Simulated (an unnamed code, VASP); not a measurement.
Two plane-wave programs on LiNbO3

```
Li Nb O
1.0
     2.57708    1.48788    4.66257
    -2.57708    1.48788    4.66257
     0.00000   -2.97576    4.66257
Li Nb O
2 2 6
Direct
  0.70547 0.70547 0.70547
  0.20547 0.20547 0.20547
  0.98751 0.98751 0.98751
  0.48751 0.48751 0.48751
  0.88248 0.27009 0.62090
  0.62090 0.88248 0.27009
  0.27009 0.62090 0.88248
  0.77009 0.38248 0.12090
  0.38248 0.12090 0.77009
  0.12090 0.77009 0.38248
```

Alike in both runs: task single point; functional r2SCAN; k mesh 6 × 6 × 6; occupations gaussian, width 0.1 eV; no spin polarisation.

```csv
,VASP,unnamed code
version,VASP 6.6.1,unnamed code
potentials or method,"VASP PAW PBE potentials, release 64 (Li_sv, Nb_sv, O)","scalar-relativistic, plane waves, PAW"
plane-wave cutoff (eV),520,500
valence electrons in the cell,68,68
```

|  | VASP | unnamed code | unnamed code less VASP |
| --- | --- | --- | --- |
| gap on the k mesh at the Fermi level (eV) | 3.87 | 3.88 | +0.014 |
| least direct gap on the mesh (eV) | 3.93 | 3.94 | +0.010 |
| rms of the force components (eV/Å) | 0.228 | 0.239 | +0.0111 |

VASP's potentials were made for PBE, not for r2SCAN. Atom by atom the forces differ by 0.014 eV/Å (rms over components). With one functional, cell and mesh, what is left measures potentials, basis and numerics.

Noted on VASP's run: the cutoff is under 1.25 times that of the potentials, so the pressure is a little rough.

How long it took:

- unnamed code: 3.2 s of wall time on 8 threads of an Intel Xeon Platinum 8488C (Sapphire Rapids), started by `dft run input.yaml --threads 8 --pin off --max-ram 24576MiB --backend cpu --events-out ev --progress --plain --runs-dir out`.

Each time is that of a single run on a host shared with other jobs, which can slow it. A time includes anything else that the run computed. The unnamed code was a development build.
